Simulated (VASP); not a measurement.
A run of VASP 6.6.1:

File INCAR:

```
PREC = Accurate ; ENCUT = 500
EDIFF = 1E-6 ; ISMEAR = 0
SIGMA = 0.2 ; LREAL = F
LASPH = T ; NELM = 200
ALGO = Normal ; ISIF = 2
LWAVE = F ; LCHARG = F
GGA = PE ; NBANDS = 40
GGA_COMPAT = F ; LMAXMIX = 6
```

KPOINTS

```
regular mesh
0
Gamma
  5 5 5
```

POSCAR

```
TmB3Au
1.0
   -3.1983944983      3.1983944983      4.9714143612
    3.1983944983     -3.1983944983      4.9714143612
    3.1983944983      3.1983944983     -4.9714143612
Tm B Au
2 6 2
Direct
    0.5000000000      0.5000000000      0.0000000000
    0.0000000000      0.0000000000      0.0000000000
    0.2500141471      0.2500141471      0.5000282942
    0.7499858529      0.7499858529      0.4999717058
    0.2500141471      0.7499858529      0.0000000000
    0.7499858529      0.2500141471      0.0000000000
    0.7500328738      0.7500328738      0.0000000000
    0.2499671262      0.2499671262      0.0000000000
    0.5000000000      0.0000000000      0.5000000000
    0.0000000000      0.5000000000      0.5000000000
```

Potentials or basis: VASP PAW PBE potentials, release 64 (Tm_3, B, Au), 4f in core.

The run is started by

```bash
$ cat potpaw_PBE.64/Tm_3/POTCAR potpaw_PBE.64/B/POTCAR potpaw_PBE.64/Au/POTCAR > POTCAR
$ mpirun -np 1 vasp_std > vasp.out
```

Hardware: 1 thread of Intel(R) Xeon(R) Platinum 8559C (Emerald Rapids), on a shared host.

Question: Estimate the wall time of this run.

Answer: Run time: 3 min on 1 thread of Intel(R) Xeon(R) Platinum 8559C (Emerald Rapids) (shared host), peak memory 0.41 GiB. Counts: scf iterations 16, k points 18.
